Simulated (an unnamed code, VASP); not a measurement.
**One calculation of Cu, two programs**

The input INCAR:

```
SYSTEM = Cu
PREC = Accurate
ENCUT = 520
EDIFF = 1E-6
ISMEAR = 1
SIGMA = 0.01
LREAL = .FALSE.
LASPH = .TRUE.
NELM = 100
ALGO = Normal
ISIF = 2
LWAVE = .FALSE.
LCHARG = .TRUE.
GGA = CA
LELF = .TRUE.
LVHAR = .TRUE.
NBANDS = 12
```

File KPOINTS:

```
regular mesh
0
G
  15 15 15
  0 0 0
```

The input POSCAR:

```
Cu
1.0
    0.0000000000      1.7588202533      1.7588202533
    1.7588202533      0.0000000000      1.7588202533
    1.7588202533      1.7588202533      0.0000000000
Cu
1
Direct
    0.0000000000      0.0000000000      0.0000000000
```

Input for the unnamed code:

```yaml
crystal:
  lattice:
    - [0.0, 1.7588202533, 1.7588202533]
    - [1.7588202533, 0.0, 1.7588202533]
    - [1.7588202533, 1.7588202533, 0.0]
  atoms:
    - { symbol: Cu, position: [0.0, 0.0, 0.0] }
hamiltonian:
  xc: lda
  pseudopotentials:
    kind: paw
    paw:
      Cu: "pseudopotentials/Cu.paw"
basis:
  ecutwfc: 420
  fft_grid_basis: typed
kpoints:
  mp_grid: { grid: [15, 15, 15], shift: [0, 0, 0] }
magnetization:
  spin_polarized: false
scf:
  occupations: { method: methfessel_paxton, width: 0.01 }
  lower_state_search: "off"
output:
  stress: true
```

Alike in both runs: task single point; functional LDA; k mesh 15 × 15 × 15; occupations methfessel-paxton of order 1, width 0.01 eV; no spin polarisation.

|  | VASP | unnamed code |
| --- | --- | --- |
| version | VASP 6.6.1 | unnamed code |
| potentials or method | VASP PAW LDA potentials, release 64 (Cu), cutoff 520 eV | plane waves (420 eV) with PAW, scalar-relativistic |
| valence electrons in the cell | 11 | 19 |

```tsv
	VASP	unnamed code	unnamed code less VASP
pressure (GPa)	0.7	-0.1	-0.85
```

LDA's correlation is that of Perdew and Zunger in VASP and of Perdew and Wang (1992) in the unnamed code. VASP's potentials hold 11 valence electrons a cell and the unnamed code's 19, so a difference there can come from the potentials and not from the codes.

How long it took:

- unnamed code: 1.3 s of wall time on 2 threads of an Arm Neoverse N1, started by `dft run input.yaml --threads 2 --pin off --max-ram 5120MiB --backend cpu --events-out ev --progress --plain --runs-dir out`.

Each run was timed once on a host shared with other jobs, which can slow it. A run may also have computed things that aren't shown. The unnamed code was a development build. These times show the scale of the cost.
